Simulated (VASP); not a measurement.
Set up this calculation in VASP 6.6.1, as the native input.

* Task: single point
* Functional: PBE
* Potentials or basis: VASP PAW PBE potentials, release 64 (Hf_pv, B, C)
* Cutoff: 600 eV
* k mesh: 4 × 4 × 4
* Occupations: gaussian, width 0.2 eV
* Spin: no spin polarisation
* Dipole correction: no
* Further INCAR settings: ALGO = Normal; EDIFF = 1e-06; NBANDS = 26

The structure of HfB5C2 lies in POSCAR:

```
HfB5C2
1.0
    2.1949610678      1.2672613634      4.6975155871
   -2.1949610678      1.2672613634      4.6975155871
    0.0000000000     -2.5345227267      4.6975155871
Hf B C
1 5 2
Direct
    0.2681058723      0.2681058723      0.2681058723
    0.9227975712      0.5237642628      0.9227975712
    0.9227975712      0.9227975712      0.5237642628
    0.5237642628      0.9227975712      0.9227975712
    0.6916687373      0.6916687373      0.6916687373
    0.8871377440      0.8871377440      0.8871377440
    0.9898519621      0.9898519621      0.9898519621
    0.0929184190      0.0929184190      0.0929184190
```

The cell was generated, and may not be a known phase.

These files were run (other wordings do the same):

INCAR

```
PREC = Accurate ; ENCUT = 600
EDIFF = 1E-6 ; ISMEAR = 0
SIGMA = 0.2 ; LREAL = F
LASPH = T ; NELM = 120
ALGO = Normal ; ISIF = 2
LWAVE = F ; LCHARG = F
GGA = PE ; NBANDS = 26
GGA_COMPAT = F
```

KPOINTS

```
Automatic mesh
0
Gamma
  4 4 4
```

Potentials or basis: VASP PAW PBE potentials, release 64 (Hf_pv, B, C).

The run is started by

```bash
$ cat potpaw_PBE.64/Hf_pv/POTCAR potpaw_PBE.64/B/POTCAR potpaw_PBE.64/C/POTCAR > POTCAR
$ mpirun -np 1 vasp_std > vasp.out
```

It gave:

The pressure is -0.4 GPa, the largest force is 0.081 eV/Å and the band gap on the k mesh is zero (an odd number of electrons rules out a gap without spin polarisation).

Caveat: the k points lie up to 0.43 Å⁻¹ apart, too coarse for converged energies and pressures of a metal; spin-orbit coupling is left out, which moves the levels of the heavy elements; an odd number of electrons without spin polarisation forces a metal; a magnetic or distorted state may lie lower.

It took 76 s on 1 thread of Intel Xeon 8481C, on a shared host, peak memory 0.34 GiB.
